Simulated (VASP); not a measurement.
Wanted: the native input for a VASP 6.6.1 run.

```
Task                   : single point
Functional             : LDA
Potentials or basis    : VASP PAW LDA potentials, release 64 (Ga_d, N_h)
Cutoff                 : 1330 eV
k mesh                 : 8 × 8 × 8
Occupations            : fermi-dirac, width 0.05 eV
Spin                   : non-collinear spin, zero start, spin-orbit coupling
Starting moments       : [[0.0, 0.0, 0.0], [0.0, 0.0, 0.0]] μB
Dipole correction      : no
Further INCAR settings : ALGO = Normal; EDIFF = 1e-06; NBANDS = 30
```

The structure of GaN lies in POSCAR:

```
GaN
1.0
    0.0000000000      2.1352350000      2.1352350000
    2.1352350000      0.0000000000      2.1352350000
    2.1352350000      2.1352350000      0.0000000000
Ga N
1 1
Direct
    0.0000000000      0.0000000000      0.0000000000
    0.5000000000      0.5000000000      0.5000000000
```

These files were run (other wordings do the same):

INCAR

```
PREC = Accurate
ENCUT = 1330
EDIFF = 1E-6
ISMEAR = -1
SIGMA = 0.05
LREAL = False
LASPH = True
NELM = 200
ALGO = Normal
ISIF = 2
LWAVE = False
LCHARG = True
LNONCOLLINEAR = True
MAGMOM = 0 0 0 0 0 0
LORBIT = 11
LSORBIT = True
GGA_COMPAT = False
LORBMOM = True
GGA = CA
LVHAR = True
NBANDS = 30
```

KPOINTS

```
regular mesh
0
Gamma
  8 8 8
```

Potentials or basis: VASP PAW LDA potentials, release 64 (Ga_d, N_h).

Run with:

```sh
$ cat potpaw_LDA.64/Ga_d/POTCAR potpaw_LDA.64/N_h/POTCAR > POTCAR
$ mpirun -np 1 vasp_ncl > vasp.out
```

It gave:

```yaml
Pressure: -12.6 GPa
Net_moment: 0.00 μB per cell
Valence_electrons_inside_the_program's_atomic_spheres: Ga 11.63; N 2.19
```

Caveat: the cell stands under tension.

It took 120 s on 1 thread of Intel(R) Xeon(R) Platinum 8259CL CPU @ 2.50GHz (Skylake/Cascade Lake) (shared host), peak memory 0.36 GiB.
